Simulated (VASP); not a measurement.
# Li2S (Fm-3m) in VASP: a series of runs, part 2 of 2

VASP 6.6.1. The steps go on from the part before.

### 4 Vibrations by perturbation theory, PBEsol

This run uses another cell than the first one, of 13.24 Å³/atom.

INCAR reads:

```
ALGO     = Normal         # electronic algorithm
EDIFF    = 1E-8           # SCF threshold, eV
ENCUT    = 750            # plane-wave cutoff, eV
GGA      = PS             # functional
GGA_COMPAT= False        
IBRION   = 8              # ionic algorithm
ISIF     = 2              # what is computed and relaxed
ISMEAR   = 0              # smearing method
LASPH    = True           # aspherical terms in the spheres
LCHARG   = False          # write CHGCAR
LREAL    = False          # projectors in reciprocal space
LWAVE    = False          # write WAVECAR
NELM     = 120            # most SCF steps
NSW      = 1              # ionic steps
PREC     = Accurate       # precision mode
SIGMA    = 0.01           # smearing width, eV
```

KPOINTS reads:

```
k-points
0
Gamma
  8 8 8
```

POSCAR reads:

```
Li2S
1.0
    2.7081260299      2.7081260299      0.0000000000
   -2.7081260299      2.7081260299      0.0000000000
    0.0000000000      2.7081260299      2.7081260299
Li S
2 1
Direct
    0.2500000000      0.7500000000      0.5000000000
    0.7500000000      0.2500000000      0.5000000000
    0.0000000000      0.0000000000      0.0000000000
```

Potentials or basis: VASP PAW PBE potentials, release 64 (Li_sv, S).

Command:

```console
$ cat potpaw_PBE.64/Li_sv/POTCAR potpaw_PBE.64/S/POTCAR > POTCAR
$ mpirun -np 1 vasp_std > vasp.out
```

OUTCAR:

```text
EDIFF = 1E-8
   ENCUT = 750
   GGA = PS
   IBRION = 8
   ISIF = 2
   ISMEAR = 0
   LASPH = True
   LREAL = False
   NELM = 120
   NSW = 1
   PREC = Accurate

 ion  position               nearest neighbor table
   1  0.250  0.750  0.500-   3 2.35   3 2.35   3 2.35   3 2.35
   2  0.750  0.250  0.500-   3 2.35   3 2.35   3 2.35   3 2.35
   3  0.000  0.000  0.000-   2 2.35   1 2.35   2 2.35   1 2.35   1 2.35   2 2.35   1 2.35   2 2.35

  LATTYP: Found a face centered cubic cell.
 ALAT       =     5.4162520598

  Lattice vectors:

 A1 = (   0.0000000000,   2.7081260299,   2.7081260299)
 A2 = (   2.7081260299,   0.0000000000,   2.7081260299)
 A3 = (   2.7081260299,   2.7081260299,   0.0000000000)

Analysis of symmetry for initial positions (statically):
=====================================================================
 Subroutine PRICEL returns:
[... 552 lines left out ...]
  x     0.00000     0.00000     0.00000     0.00000     0.00000     0.00000
  y     0.00000     0.00000     0.00000     0.00000     0.00000     0.00000
  z     0.00000     0.00000     0.00000     0.00000     0.00000     0.00000

 SECOND DERIVATIVES (NOT SYMMETRIZED)
 ------------------------------------
               1X          1Y          1Z          2X          2Y          2Z          3X          3Y          3Z
  1X    -4.234854    0.000000   -0.000000    1.194059    0.000000   -0.000000    3.040795    0.000000    0.000000
  1Y    -0.000000   -4.234854    0.000000   -0.000000    1.194059    0.000000    0.000000    3.040795    0.000000
  1Z    -0.000000   -0.000000   -4.234854    0.000000    0.000000    1.194059    0.000000    0.000000    3.040795
  2X     1.194059    0.000000   -0.000000   -4.234854    0.000000   -0.000000    3.040795    0.000000    0.000000
  2Y    -0.000000    1.194059    0.000000   -0.000000   -4.234854    0.000000    0.000000    3.040795    0.000000
  2Z     0.000000    0.000000    1.194059   -0.000000   -0.000000   -4.234854    0.000000    0.000000    3.040795
  3X     3.137198    0.000000    0.000000    3.137198    0.000000   -0.000000   -6.274396    0.000000    0.000000
  3Y     0.000000    3.137198    0.000000   -0.000000    3.137198    0.000000    0.000000   -6.274396    0.000000
  3Z    -0.000000    0.000000    3.137198    0.000000   -0.000000    3.137198    0.000000    0.000000   -6.274396

 Eigenvectors and eigenvalues of the dynamical matrix
 ----------------------------------------------------

   1 f  =   13.757773 THz    86.442639 2PiTHz  458.909922 cm-1    56.897553 meV
             X         Y         Z           dx          dy          dz
     -1.354063  4.062189  1.354063     0.496273    0.503699   -0.000000
      1.354063  4.062189  1.354063    -0.496273   -0.503699    0.000000
      0.000000  0.000000  0.000000     0.000000   -0.000000    0.000000
[... 43 lines left out ...]
   9 f/i=    0.089588 THz     0.562899 2PiTHz    2.988338 cm-1     0.370507 meV
             X         Y         Z           dx          dy          dz
     -1.354063  4.062189  1.354063    -0.010135    0.272353    0.284888
      1.354063  4.062189  1.354063    -0.010135    0.272353    0.284888
      0.000000  0.000000  0.000000    -0.021340    0.573452    0.599847

--------------------------------------------------------------------------------------------------------

 ELASTIC MODULI CONTR FROM IONIC RELAXATION (kBar)
 Direction    XX          YY          ZZ          XY          YZ          ZX
 --------------------------------------------------------------------------------
 XX          -0.0000      0.0000     -0.0000     -0.0000     -0.0000     -0.0000
 YY           0.0000     -0.0000      0.0000     -0.0000     -0.0000      0.0000
 ZZ          -0.0000      0.0000     -0.0000      0.0000     -0.0000     -0.0000
 XY          -0.0000     -0.0000      0.0000   -168.3948     -0.0000     -0.0000
 YZ          -0.0000     -0.0000     -0.0000     -0.0000   -168.3948      0.0000
 ZX          -0.0000      0.0000     -0.0000     -0.0000      0.0000   -168.3948
 --------------------------------------------------------------------------------
```

OSZICAR:

```text
N       E                     dE             d eps       ncg     rms          rms(c)
DAV:   1     0.492650377734E+02    0.49265E+02   -0.69128E+03   580   0.153E+03
DAV:   2    -0.624095565865E+01   -0.55506E+02   -0.53663E+02   720   0.245E+02
DAV:   3    -0.123435995280E+02   -0.61026E+01   -0.60834E+01  1024   0.628E+01
DAV:   4    -0.125461211705E+02   -0.20252E+00   -0.20222E+00   836   0.137E+01
DAV:   5    -0.125516029646E+02   -0.54818E-02   -0.54810E-02   892   0.185E+00    0.393E+00
[... 51 lines left out ...]
RMM:  10    -0.108758964223E+00    0.56958E-07   -0.10980E-06  2923   0.970E-04    0.790E-05
RMM:  11    -0.108758840982E+00    0.12324E-06    0.19491E-06  2958   0.686E-04    0.726E-05
RMM:  12    -0.108758802416E+00    0.38566E-07   -0.28088E-07  2938   0.564E-04    0.371E-05
RMM:  13    -0.108758808630E+00   -0.62135E-08    0.31540E-07  2955   0.486E-04    0.620E-06
RMM:  14    -0.108758801827E+00    0.68030E-08   -0.98707E-09  3002   0.451E-04    0.685E-06
 Linear response finished
```

It took 3.3 min on 1 thread of AMD EPYC 9R45 (Zen 5), shared host; peak memory 0.3 GiB.

Results:

```
Highest phonon frequency at Γ, LO-TO splitting left out : 459 cm⁻¹
```

Phonon frequencies in cm⁻¹ (negative: imaginary):
```tsv
q point	frequencies
(0.000, 0.000, 0.000)	-3 -3 -3 414 414 414 459 459 459
```

Caveat: the cell stands under pressure or tension, which shifts response properties; the PAW data sets were made with another functional, which shifts forces and pressure a little.

### 5 Vibrations by perturbation theory, PBEsol

This run uses another cell than the first one, of 13.89 Å³/atom.

INCAR reads:

```
SYSTEM = Li2S
  PREC = Accurate
  ENCUT = 750
  EDIFF = 1E-8
  ISMEAR = 0
  SIGMA = 0.01
  LREAL = .FALSE.
  LASPH = .TRUE.
  NELM = 120
  ALGO = Normal
  ISIF = 2
  LWAVE = .FALSE.
  LCHARG = .FALSE.
  GGA = PS
  IBRION = 8
  NSW = 1
  GGA_COMPAT = .FALSE.
```

KPOINTS reads:

```
Automatic mesh
0
G
  8 8 8
  0 0 0
```

POSCAR reads:

```
Li2S
1.0
    2.7518747133      2.7518747133      0.0000000000
   -2.7518747133      2.7518747133      0.0000000000
    0.0000000000      2.7518747133      2.7518747133
Li S
2 1
Direct
    0.2500000000      0.7500000000      0.5000000000
    0.7500000000      0.2500000000      0.5000000000
    0.0000000000      0.0000000000      0.0000000000
```

Potentials or basis: VASP PAW PBE potentials, release 64 (Li_sv, S).

Command:

```console
$ cat potpaw_PBE.64/Li_sv/POTCAR potpaw_PBE.64/S/POTCAR > POTCAR
$ mpirun -np 1 vasp_std > vasp.out
```

OUTCAR:

```text
SYSTEM = Li2S
   PREC = Accurate
   ENCUT = 750
   EDIFF = 1E-8
   ISMEAR = 0
   LREAL = .FALSE.
   LASPH = .TRUE.
   NELM = 120
   ISIF = 2
   GGA = PS
   IBRION = 8
   NSW = 1

 ion  position               nearest neighbor table
   1  0.250  0.750  0.500-   3 2.38   3 2.38   3 2.38   3 2.38
   2  0.750  0.250  0.500-   3 2.38   3 2.38   3 2.38   3 2.38
   3  0.000  0.000  0.000-   2 2.38   1 2.38   1 2.38   2 2.38   1 2.38   2 2.38   2 2.38   1 2.38

  LATTYP: Found a face centered cubic cell.
 ALAT       =     5.5037494266

  Lattice vectors:

 A1 = (   0.0000000000,   2.7518747133,   2.7518747133)
 A2 = (   2.7518747133,   0.0000000000,   2.7518747133)
 A3 = (   2.7518747133,   2.7518747133,   0.0000000000)

Analysis of symmetry for initial positions (statically):
=====================================================================
 Subroutine PRICEL returns:
 Original cell was already a primitive cell.

 Routine SETGRP: Setting up the symmetry group for a
 face centered cubic supercell.

 Subroutine GETGRP returns: Found 48 space group operations
 (whereof 48 operations were pure point group operations)
 out of a pool of 48 trial point group operations.

The static configuration has the point symmetry O_h .

Analysis of symmetry for dynamics (positions and initial velocities):
=====================================================================
 Subroutine PRICEL returns:
 Original cell was already a primitive cell.

 Routine SETGRP: Setting up the symmetry group for a
[... 505 lines left out ...]

  FREE ENERGIE OF THE ION-ELECTRON SYSTEM (eV)
  ---------------------------------------------------
  free  energy   TOTEN  =       -12.3331000613 eV

  energy  without entropy=      -12.3331000613  energy(sigma->0) =      -12.33310006

[... ionic steps 2 to 9 ...]

--------------------------------------- Ionic step       10  -------------------------------------------

 Free energy of the ion-electron system (eV)
  ---------------------------------------------------
  ---------------------------------------------------
  free energy    TOTEN  =        -0.10893916 eV

  energy without entropy =       -0.10893916

------------------------ aborting loop because EDIFF is reached ----------------------------------------

 INTERNAL STRAIN TENSOR  FOR ION    3  DIRECTION 1   (eV/Angst):
 -----------------------------------------------------------------------------
     0.00741 -0.00000 -0.00000
     0.00000 -0.01018  0.00000
     0.00000  0.00000 -0.01018

 INTERNAL STRAIN TENSOR FOR ION    3 for displacements in x,y,z  (eV/Angst):
          X           Y           Z          XY          YZ          ZX
  --------------------------------------------------------------------------------
  x     0.00000     0.00000     0.00000     0.00000     0.00000     0.00000
  y     0.00000     0.00000     0.00000     0.00000     0.00000     0.00000
  z     0.00000     0.00000     0.00000     0.00000     0.00000     0.00000

 SECOND DERIVATIVES (NOT SYMMETRIZED)
 ------------------------------------
               1X          1Y          1Z          2X          2Y          2Z          3X          3Y          3Z
  1X    -3.713978    0.000000   -0.000000    1.116375    0.000000    0.000000    2.597602   -0.000000    0.000000
  1Y    -0.000000   -3.713978    0.000000    0.000000    1.116375    0.000000    0.000000    2.597602   -0.000000
  1Z     0.000000    0.000000   -3.713978    0.000000    0.000000    1.116375   -0.000000   -0.000000    2.597602
  2X     1.116375    0.000000    0.000000   -3.713978    0.000000   -0.000000    2.597602   -0.000000    0.000000
  2Y     0.000000    1.116375    0.000000   -0.000000   -3.713978    0.000000    0.000000    2.597602   -0.000000
  2Z     0.000000    0.000000    1.116375    0.000000    0.000000   -3.713978   -0.000000   -0.000000    2.597602
  3X     2.688127    0.000000    0.000000    2.688127    0.000000    0.000000   -5.376255    0.000000    0.000000
  3Y     0.000000    2.688127    0.000000    0.000000    2.688127    0.000000    0.000000   -5.376255    0.000000
  3Z     0.000000    0.000000    2.688127    0.000000    0.000000    2.688127    0.000000    0.000000   -5.376255

 Eigenvectors and eigenvalues of the dynamical matrix
 ----------------------------------------------------

   1 f  =   12.977205 THz    81.538182 2PiTHz  432.872956 cm-1    53.669382 meV
             X         Y         Z           dx          dy          dz
     -1.375937  4.127812  1.375937     0.689011   -0.158947    0.000000
      1.375937  4.127812  1.375937    -0.689011    0.158947   -0.000000
      0.000000  0.000000  0.000000     0.000000   -0.000000    0.000000
[... 43 lines left out ...]
   9 f/i=    0.090977 THz     0.571624 2PiTHz    3.034657 cm-1     0.376249 meV
             X         Y         Z           dx          dy          dz
     -1.375937  4.127812  1.375937    -0.394674   -0.000524    0.000716
      1.375937  4.127812  1.375937    -0.394674   -0.000524    0.000716
      0.000000  0.000000  0.000000    -0.829735   -0.001102    0.001505

--------------------------------------------------------------------------------------------------------

 ELASTIC MODULI CONTR FROM IONIC RELAXATION (kBar)
 Direction    XX          YY          ZZ          XY          YZ          ZX
 --------------------------------------------------------------------------------
 XX          -0.0000     -0.0000     -0.0000     -0.0000     -0.0000     -0.0000
 YY          -0.0000     -0.0000     -0.0000     -0.0000     -0.0000     -0.0000
 ZZ          -0.0000     -0.0000     -0.0000     -0.0000     -0.0000     -0.0000
 XY          -0.0000     -0.0000     -0.0000   -113.0233     -0.0000     -0.0000
 YZ          -0.0000     -0.0000     -0.0000     -0.0000   -113.0233     -0.0000
 ZX          -0.0000     -0.0000     -0.0000     -0.0000     -0.0000   -113.0233
 --------------------------------------------------------------------------------
```

OSZICAR:

```text
N       E                     dE             d eps       ncg     rms          rms(c)
DAV:   1     0.467710788951E+02    0.46771E+02   -0.70653E+03   580   0.152E+03
DAV:   2    -0.702970100099E+01   -0.53801E+02   -0.51308E+02   756   0.232E+02
DAV:   3    -0.120928412693E+02   -0.50631E+01   -0.50421E+01   880   0.617E+01
[... 61 lines left out ...]
RMM:  17    -0.108939167950E+00    0.64718E-08   -0.44021E-07  2250   0.811E-05    0.185E-06
RMM:  18    -0.108939166466E+00    0.14843E-08   -0.50999E-07  2078   0.782E-05    0.136E-06
RMM:  19    -0.108939164690E+00    0.17756E-08   -0.46413E-07  2039   0.762E-05    0.301E-07
RMM:  20    -0.108939164102E+00    0.58826E-09   -0.49827E-07  1803   0.751E-05    0.239E-07
RMM:  21    -0.108939163591E+00    0.51130E-09   -0.47951E-07  1751   0.744E-05    0.180E-07
RMM:  22    -0.108939162633E+00    0.95773E-09   -0.48650E-07  1717   0.741E-05    0.832E-08
 Linear response finished
```

stdout:

```text
POSCAR found type information on POSCAR LiS
 POSCAR found :  2 types and       3 ions
 scaLAPACK will be used
 -----------------------------------------------------------------------------
|                                                                             |
|                                                                             |
|     You enforced a specific xc type in the INCAR file but a different       |
|     I HOPE YOU KNOW WHAT YOU ARE DOING!                                     |
|                                                                             |
 -----------------------------------------------------------------------------

 LDA part: xc-table for (Slater+PW92), standard interpolation
 POSCAR, INCAR and KPOINTS ok, starting setup
 FFT: planning ... GRIDC
 FFT: planning ... GRID_SOFT
 FFT: planning ... GRID
 WAVECAR not read
 entering main loop
 Linear response reoptimize wavefunctions to high precision
 Linear response DOF=           2
 Linear response progress:
 first order change of Fermi-energy  -0.17092E-04
 force on displaced ion       1 direction 1 :  -3.714   0.000   0.000
 Linear response progress:
 first order change of Fermi-energy  -0.23798E-03
 force on displaced ion       3 direction 1 :  -5.376  -0.000  -0.000
 Linear response finished
```

It took 4.7 min on 1 thread of AMD EPYC 9R45 (Zen 5), shared host; peak memory 0.3 GiB.

What came out:

* Highest phonon frequency at Γ, LO-TO splitting left out: 433 cm⁻¹

Phonon frequencies in cm⁻¹ (negative: imaginary):
| q point | frequencies |
| --- | --- |
| (0.000, 0.000, 0.000) | -3 -3 -3 383 383 383 433 433 433 |

Caveat: the cell stands under pressure or tension, which shifts response properties; the PAW data sets were made with another functional, which shifts forces and pressure a little.
